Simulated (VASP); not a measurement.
# FeCo3 (P-6m2) in VASP: single point with PBE

Aim: the single point of FeCo3 with PBE.

Everything below comes from runs of VASP 6.6.1. Logs are shortened: lines on timing, memory, paths and dates and some standing lists are left out, and cuts for length are marked.

### 1 The cell of the first run

Symmetry: P-6m2, No. 187, hexagonal system. The conventional cell has a = 2.475 Å, b = 2.475 Å, c = 8.052 Å, α = 90.00°, β = 90.00°, γ = 120.00°. Fe (site symmetry -6m2) has 6 Co at 2.47 Å and 6 Fe at 2.48 Å within 3.3 Å. Within 3.3 Å of Co (site symmetry 3m) lie 3 Fe at 2.47 Å and 9 Co at 2.47 to 2.48 Å. Co (site symmetry -6m2) has 12 Co at 2.47 to 2.48 Å within 3.3 Å.

### 2 Single point, PBE, collinear spin, ferromagnetic start

INCAR

```
SYSTEM = FeCo3
PREC = Accurate
ENCUT = 690
EDIFF = 1E-6
ISMEAR = 0
SIGMA = 0.1
LREAL = .FALSE.
LASPH = .TRUE.
NELM = 200
ALGO = Normal
ISIF = 2
LWAVE = .FALSE.
LCHARG = .TRUE.
ISPIN = 2
MAGMOM = 4 3 3 3
LORBIT = 11
LMAXMIX = 4
GGA = PE
LELF = .TRUE.
LVHAR = .TRUE.
NBANDS = 46
GGA_COMPAT = .FALSE.
```

KPOINTS

```
regular mesh
0
G
  6 6 2
  0 0 0
```

POSCAR

```
FeCo3
1.0
    2.4750443200      0.0000000000      0.0000000000
   -1.2375221600      2.1434512600      0.0000000000
    0.0000000000      0.0000000000      8.0521923300
Fe Co
1 3
Direct
    0.6666666700      0.3333333300      0.0000000000
    0.3333333300      0.6666666700      0.7500000000
    0.3333333300      0.6666666700      0.2500000000
    0.6666666700      0.3333333300      0.5000000000
```

Potentials or basis: VASP PAW PBE potentials, release 64 (Fe_sv, Co_sv).

Launch:

```sh
> cat potpaw_PBE.64/Fe_sv/POTCAR potpaw_PBE.64/Co_sv/POTCAR > POTCAR
> mpirun -np 1 vasp_std > vasp.out
```

OUTCAR:

```text
SYSTEM = FeCo3
   PREC = Accurate
   ENCUT = 690
   EDIFF = 1E-6
   ISMEAR = 0
   LREAL = .FALSE.
   LASPH = .TRUE.
   NELM = 200
   ISIF = 2
   ISPIN = 2
   LORBIT = 11
   GGA = PE

 ion  position               nearest neighbor table
   1  0.667  0.333  0.000-   2 2.47   3 2.47   2 2.47   3 2.47   2 2.47   3 2.47
   2  0.333  0.667  0.750-   1 2.47   4 2.47   1 2.47   4 2.47   1 2.47   4 2.47
   3  0.333  0.667  0.250-   1 2.47   4 2.47   1 2.47   4 2.47   1 2.47   4 2.47
   4  0.667  0.333  0.500-   2 2.47   3 2.47   2 2.47   3 2.47   2 2.47   3 2.47

  LATTYP: Found a hexagonal cell.
 ALAT       =     2.4750443200
 C/A-ratio  =     3.2533527844

  Lattice vectors:

 A1 = (   2.4750443200,   0.0000000000,   0.0000000000)
 A2 = (  -1.2375221600,   2.1434512600,   0.0000000000)
 A3 = (   0.0000000000,   0.0000000000,   8.0521923300)

Analysis of symmetry for initial positions (statically):
=====================================================================
 Subroutine PRICEL returns:
 Original cell was already a primitive cell.

 Routine SETGRP: Setting up the symmetry group for a
 hexagonal supercell.

 Subroutine GETGRP returns: Found 12 space group operations
 (whereof 12 operations were pure point group operations)
 out of a pool of 24 trial point group operations.

The static configuration has the point symmetry D_3h.

Analysis of symmetry for dynamics (positions and initial velocities):
=====================================================================
 Subroutine PRICEL returns:
 Original cell was already a primitive cell.

 Routine SETGRP: Setting up the symmetry group for a
 hexagonal supercell.

 Subroutine GETGRP returns: Found 12 space group operations
 (whereof 12 operations were pure point group operations)
 out of a pool of 24 trial point group operations.

The dynamic configuration has the point symmetry D_3h.

Analysis of structural, dynamic, and magnetic symmetry:
=====================================================================
 Subroutine PRICEL returns:
 Original cell was already a primitive cell.

 Routine SETGRP: Setting up the symmetry group for a
 hexagonal supercell.

 Subroutine GETGRP returns: Found 12 space group operations
 (whereof 12 operations were pure point group operations)
 out of a pool of 24 trial point group operations.

The overall configuration has the point symmetry D_3h.

 Subroutine INISYM returns: Found 12 space group operations
 (whereof 12 operations are pure point group operations),
 and found     1 'primitive' translations

----------------------------------------------------------------------------------------

                                     Primitive cell

  volume of cell :      42.7180

  direct lattice vectors                    reciprocal lattice vectors
     2.475044320  0.000000000  0.000000000     0.404033169  0.233268659  0.000000000
    -1.237522160  2.143451260  0.000000000     0.000000000  0.466537317  0.000000000
     0.000000000  0.000000000  8.052192330     0.000000000  0.000000000  0.124189781

  length of vectors
     2.475044320  2.475044323  8.052192330     0.466537318  0.466537317  0.124189781

  position of ions in fractional coordinates (direct lattice)
     0.666666670  0.333333330  0.000000000
     0.333333330  0.666666670  0.750000000
     0.333333330  0.666666670  0.250000000
     0.666666670  0.333333330  0.500000000

  ion indices of the primitive-cell ions
   primitive index   ion index
                 1           1
                 2           2
                 3           3
                 4           4

----------------------------------------------------------------------------------------

 KPOINTS: regular mesh

Automatic generation of k-mesh.
 Grid dimensions read from file:
 generate k-points for:    6    6    2

 Generating k-lattice:

  Cartesian coordinates                     Fractional coordinates (reciprocal lattice)
     0.067338861  0.038878110  0.000000000     0.166666667  0.000000000  0.000000000
     0.000000000  0.077756220  0.000000000     0.000000000  0.166666667  0.000000000
     0.000000000  0.000000000  0.062094890     0.000000000  0.000000000  0.500000000

  Length of vectors
     0.077756220  0.077756220  0.062094890

  Shift w.r.t. Gamma in fractional coordinates (k-lattice)
     0.000000000  0.000000000  0.000000000

 Subroutine IBZKPT returns following result:
 ===========================================

 Found     14 irreducible k-points:

 Following reciprocal coordinates:
            Coordinates               Weight
  0.000000  0.000000  0.000000      1.000000
  0.166667 -0.000000  0.000000      6.000000
  0.333333  0.000000  0.000000      6.000000
  0.500000  0.000000  0.000000      3.000000
  0.166667  0.166667  0.000000      6.000000
  0.333333  0.166667  0.000000     12.000000
  0.333333  0.333333  0.000000      2.000000
  0.000000  0.000000  0.500000      1.000000
  0.166667 -0.000000  0.500000      6.000000
  0.333333  0.000000  0.500000      6.000000
  0.500000  0.000000  0.500000      3.000000
  0.166667  0.166667  0.500000      6.000000
  0.333333  0.166667  0.500000     12.000000
  0.333333  0.333333  0.500000      2.000000
   k-points           NKPTS =     14   k-points in BZ     NKDIM =     14   number of bands    NBANDS=     46
   number of dos      NEDOS =    301   number of ions     NIONS =      4
   total plane-waves  NPLWV =  40320
   dimension x,y,z NGX =    24 NGY =   24 NGZ =   70
   dimension x,y,z NGXF=    48 NGYF=   48 NGZF=  140
   ions per type =               1   3
   NGX,Y,Z   is equivalent  to a cutoff of  16.12, 16.12, 14.45 a.u.
   NGXF,Y,Z  is equivalent  to a cutoff of  32.24, 32.24, 28.90 a.u.
 SYSTEM =  FeCo3
   PREC   = accura    normal or accurate (medium, high low for compatibility)
   ISTART =      0    job   : 0-new  1-cont  2-samecut
   ICHARG =      2    charge: 1-file 2-atom 10-const
   ISPIN  =      2    spin polarized calculation?
   LNONCOLLINEAR =      F non collinear calculations
   LSORBIT =      F    spin-orbit coupling
   LASPH  =      T    aspherical Exc in radial PAW
   ENCUT  =  690.0 eV  50.71 Ry    7.12 a.u.   5.30  5.30 17.25*2*pi/ulx,y,z
   NELM   =    200;   NELMIN=  2; NELMDL= -5     # of ELM steps
   EDIFF  = 0.1E-05   stopping-criterion for ELM
   LREAL  =      F    real-space projection
   EDIFFG = 0.1E-04   stopping-criterion for IOM
   NSW    =      0    number of steps for IOM
   IBRION =     -1    ionic relax: 0-MD 1-quasi-New 2-CG
   NFREE  =      0    steps in history (QN), initial steepest desc. (CG)
   ISIF   =      2    stress and relaxation
   ISYM   =      2    0-nonsym 1-usesym 2-fastsym
   POTIM  = 0.5000    time-step for ionic-motion
   TEBEG  =    0.0;   TEEND  =   0.0 temperature during run
   PSTRESS=    0.0 pullay stress
   NELECT =      67.0000    total number of electrons
   NUPDOWN=      -1.0000    fix difference up-down
   EMIN   =  10.00;   EMAX   =-10.00  energy-range for DOS
   EFERMI =   0.00;   METHOD = LEGACY
   ISMEAR =     0;   SIGMA  =   0.10  broadening in eV -4-tet -1-fermi 0-gaus
   EFERMI_NEDOS =   21; number of points for ismear=-14 and -15
   IALGO  =     38    algorithm
   IMIX   =      4    mixing-type and parameters
     AMIX     =   0.40;   BMIX     =  1.00
     AMIX_MAG =   1.60;   BMIX_MAG =  1.00
  volume/ion in A,a.u.               =      10.68        72.07
  Fermi-wavevector in a.u.,A,eV,Ry     =   1.902083  3.594416 49.224799  3.617921
  Thomas-Fermi vector in A             =   2.940821
   LORBIT       =     11    0 simple, 1 ext, 2 COOP (PROOUT), +10 PAW based schemes
   GGA     = PE    functional components
   LHFCALC =     F    Hartree Fock is set to
   AEXX    =    0.0000 exact exchange contribution
   IVDW    =     0    specifies the selected vdW correction
   LEPSILON=     F    determine dielectric tensor
   LRPA    =     F    only Hartree local field effects (RPA)
 spin polarized calculation
 Gauss-broadening in eV      SIGMA  =   0.10
  energy-cutoff  :      690.00
  volume of cell :       42.72
 maximum number of plane-waves:      1775
 NGX is ok and might be reduce to    24
   NGX = 11   NGY = 11   NGZ = 35

 number of electron      67.0000016 magnetization      10.0950575

 number of electron      67.0000018 magnetization       6.9048392

 Free energy of the ion-electron system (eV)
  ---------------------------------------------------
  ext. energy  EPLUGINS =         0.00000000
  ---------------------------------------------------
  free energy    TOTEN  =       -29.54526631 eV

  energy without entropy =      -29.53346294  energy(sigma->0) =      -29.53936462

 E-fermi :  12.4534     XC(G=0): -14.0246

 val. band max:       12.4393982375   @ k =   0.3333   0.0000   0.0000
 cond. band min:      12.4562216776   @ k =   0.3333   0.3333   0.5000
 fundamental gap:      0.0168234402
 Fermi energy:        12.4533754158

 spin component 1

 k-point     1 :       0.0000    0.0000    0.0000
  band No.  band energies     occupation
      1     -83.5688      1.00000
      2     -83.4864      1.00000
      3     -83.4811      1.00000
      4     -75.5660      1.00000
      5     -46.9133      1.00000
      6     -46.6994      1.00000
[... 37 lines left out ...]
     44      34.2770      0.00000
     45      35.0164      0.00000

 k-point     2 :       0.1667   -0.0000    0.0000
  band No.  band energies     occupation
      1     -83.5582      1.00000
      2     -83.4769      1.00000
      3     -83.4727      1.00000
      4     -75.5505      1.00000
      5     -46.8961      1.00000
      6     -46.7466      1.00000
[... 37 lines left out ...]
     44      29.0539      0.00000
     45      30.9484      0.00000

 k-point     3 :       0.3333    0.0000    0.0000
  band No.  band energies     occupation
      1     -83.5368      1.00000
      2     -83.4578      1.00000
      3     -83.4560      1.00000
      4     -75.5195      1.00000
      5     -46.8843      1.00000
      6     -46.8700      1.00000
[... 517 lines left out ...]
     44      23.7170      0.00000
     45      24.3385      0.00000

 k-point    14 :       0.3333    0.3333    0.5000
  band No.  band energies     occupation
      1     -83.5207      1.00000
      2     -83.4435      1.00000
      3     -83.4435      1.00000
      4     -75.4961      1.00000
      5     -46.8695      1.00000
      6     -46.8597      1.00000
[... 37 lines left out ...]
     44      22.7395      0.00000
     45      23.5149      0.00000
 Fermi energy:        12.4533754158

 spin component 2

 k-point     1 :       0.0000    0.0000    0.0000
  band No.  band energies     occupation
      1     -81.5409      1.00000
      2     -81.4832      1.00000
      3     -81.4744      1.00000
      4     -72.9519      1.00000
      5     -44.9669      1.00000
      6     -44.8001      1.00000
[... 37 lines left out ...]
     44      34.0479      0.00000
     45      34.7739      0.00000

 k-point     2 :       0.1667   -0.0000    0.0000
  band No.  band energies     occupation
      1     -81.5290      1.00000
      2     -81.4730      1.00000
      3     -81.4660      1.00000
      4     -72.9351      1.00000
      5     -44.9451      1.00000
      6     -44.8123      1.00000
[... 37 lines left out ...]
     44      29.4509      0.00000
     45      31.2155      0.00000

 k-point     3 :       0.3333    0.0000    0.0000
  band No.  band energies     occupation
      1     -81.5048      1.00000
      2     -81.4525      1.00000
      3     -81.4494      1.00000
      4     -72.9014      1.00000
      5     -44.9212      1.00000
      6     -44.9160      1.00000
[... 517 lines left out ...]
     44      24.3777      0.00000
     45      24.8069      0.00000

 k-point    14 :       0.3333    0.3333    0.5000
  band No.  band energies     occupation
      1     -81.4863      1.00000
      2     -81.4372      1.00000
      3     -81.4372      1.00000
      4     -72.8760      1.00000
      5     -44.9074      1.00000
      6     -44.8996      1.00000
[... 37 lines left out ...]
     44      23.4553      0.00000
     45      24.1155      0.00000
 [bands above 45 left out]

------------------------ aborting loop because EDIFF is reached ----------------------------------------

  FORCE on cell =-STRESS in cart. coord.  units (eV):
  Direction    XX          YY          ZZ          XY          YZ          ZX
  --------------------------------------------------------------------------------------
  -------------------------------------------------------------------------------------
  Total        1.1650570      1.1650570      2.0461007      0.0000000      0.0000000     -0.0000000
  in kB       43.6965375     43.6965377     76.7408928      0.0000000      0.0000000     -0.0000000
  external PRESSURE =      54.7113227 kB  Pullay stress =       0.0000000 kB

 VOLUME and BASIS-vectors are now :
 -----------------------------------------------------------------------------
  energy-cutoff  :      690.00
  volume of cell :       42.72
      direct lattice vectors                 reciprocal lattice vectors
     2.475044320  0.000000000  0.000000000     0.404033169  0.233268659  0.000000000
    -1.237522160  2.143451260  0.000000000     0.000000000  0.466537317  0.000000000
     0.000000000  0.000000000  8.052192330     0.000000000  0.000000000  0.124189781

 POSITION                                       TOTAL-FORCE (eV/Angst)
 -----------------------------------------------------------------------------------
      1.23752      0.71448      0.00000        -0.000000     -0.000000      0.000000
     -0.00000      1.42897      6.03914         0.000000      0.000000     -0.476012
     -0.00000      1.42897      2.01305         0.000000      0.000000      0.476012
      1.23752      0.71448      4.02610        -0.000000     -0.000000      0.000000
 -----------------------------------------------------------------------------------
    total drift:                               -0.000001      0.000001      0.000000

  FREE ENERGIE OF THE ION-ELECTRON SYSTEM (eV)
  ---------------------------------------------------
  free  energy   TOTEN  =       -29.5452663074 eV

  energy  without entropy=      -29.5334629400  energy(sigma->0) =      -29.53936462

 total charge

# of ion       s       p       d       tot
------------------------------------------
    1        2.194   6.042   5.545  13.781
    2        2.251   6.125   6.707  15.083
    3        2.251   6.125   6.707  15.083
    4        2.249   6.123   6.700  15.071
--------------------------------------------------
tot          8.944  24.415  25.659  59.018

 magnetization (x)

# of ion       s       p       d       tot
------------------------------------------
    1       -0.002  -0.004   2.188   2.182
    2       -0.008  -0.014   1.648   1.627
    3       -0.008  -0.014   1.648   1.627
    4       -0.007  -0.013   1.672   1.652
--------------------------------------------------
tot         -0.024  -0.045   7.156   7.087
```

It took 2.7 min on 1 thread of Intel Xeon 6975P-C (Granite Rapids), shared host; peak memory 0.25 GiB.

Results:

* Free energy: -29.5453 eV
* Pressure: 5.5 GPa
* Largest force: 0.476 eV/Å
* Net moment: 6.90 μB per cell
* Site moments: Fe +2.18; Co +1.63, +1.65 (each value once) μB
* Valence electrons inside the program's atomic spheres: Fe 13.78; Co 15.08, 15.07 (each value once)

Forces on the atoms (eV/Å):
```
Fe   0.000  0.000  0.000
Co   0.000  0.000 -0.476
Co   0.000  0.000  0.476
Co   0.000  0.000  0.000
```

Levels at points of the mesh, in eV from the Fermi level:
Spin up:
```tsv
k point	band 33	band 34	band 35	band 36	band 37	band 38	band 39	band 40	band 41	band 42
(0.00, 0.00, 0.00)	-1.77	-0.96	-0.96	-0.95	-0.95	-0.51	-0.51	-0.15	6.68	15.05
(0.50, 0.00, 0.00)	-0.48	-0.45	-0.33	0.14	1.55	1.66	1.75	3.63	7.53	7.76
(0.00, 0.00, 0.50)	-1.49	-1.49	-1.39	-1.39	-0.75	-0.75	-0.50	-0.50	9.49	9.81
(0.50, 0.00, 0.50)	-0.48	-0.48	-0.44	0.14	0.96	1.16	3.03	3.30	8.35	8.39
```
Spin down:
| k point | band 27 | band 28 | band 29 | band 30 | band 31 | band 32 | band 33 | band 34 |
| --- | --- | --- | --- | --- | --- | --- | --- | --- |
| (0.00, 0.00, 0.00) | -0.73 | -0.72 | -0.72 | -0.17 | -0.17 | -0.16 | 0.03 | 0.03 |
| (0.50, 0.00, 0.00) | -0.45 | 0.01 | 0.32 | 0.40 | 0.57 | 1.32 | 1.42 | 1.44 |
| (0.00, 0.00, 0.50) | -0.91 | -0.73 | -0.70 | -0.70 | -0.27 | -0.27 | 0.35 | 0.35 |
| (0.50, 0.00, 0.50) | -0.47 | -0.31 | 0.41 | 0.52 | 0.92 | 1.29 | 1.41 | 1.44 |

Caveat: the k points lie up to 0.49 Å⁻¹ apart.
